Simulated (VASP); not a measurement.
## Sb: single point with LDA

Sb:

```
Sb
1.0
     3.30459    0.00000    0.00000
    -1.65229    2.86186    0.00000
     0.00000    0.00000    5.42982
Sb
2
Direct
  0.33333 0.66667 0.25000
  0.66667 0.33333 0.75000
```

This isn't the form of Sb at room conditions, which is rhombohedral.

```yaml
Program: VASP 6.6.1
Task: single point
Functional: LDA
Potentials_or_basis: VASP PAW LDA potentials, release 64 (Sb)
Cutoff: 500 eV
k_mesh: 14 × 14 × 8
Occupations: fermi-dirac, width 0.05 eV
Spin: no spin polarisation
Dipole_correction: no
Further_INCAR_settings: ALGO = Normal; EDIFF = 1e-06; NBANDS = 12
```

| Item | Value |
| --- | --- |
| Pressure | 0.1 GPa |
| Band gap on the k mesh | zero (bands 5 and 6 overlap by 7.77 eV) |

Levels at points of the mesh, in eV from the Fermi level:
| k point | band 3 | band 4 | band 5 | band 6 | band 7 | band 8 |
| --- | --- | --- | --- | --- | --- | --- |
| (0.00, 0.00, 0.00) | -6.14 | 3.78 | 3.78 | 5.45 | 5.45 | 5.55 |
| (0.50, 0.00, 0.00) | -4.51 | -3.28 | -2.42 | -0.21 | 0.38 | 3.76 |
| (0.00, 0.00, 0.50) | -0.92 | -0.92 | 4.61 | 4.61 | 4.61 | 4.61 |
| (0.50, 0.00, 0.50) | -5.61 | -5.61 | 1.66 | 1.66 | 1.80 | 1.80 |

It took 23 s on 1 thread of Intel Xeon 8481C (shared host), peak memory 0.18 GiB.

Caveat: spin-orbit coupling is left out, which moves the levels of the heavy elements.
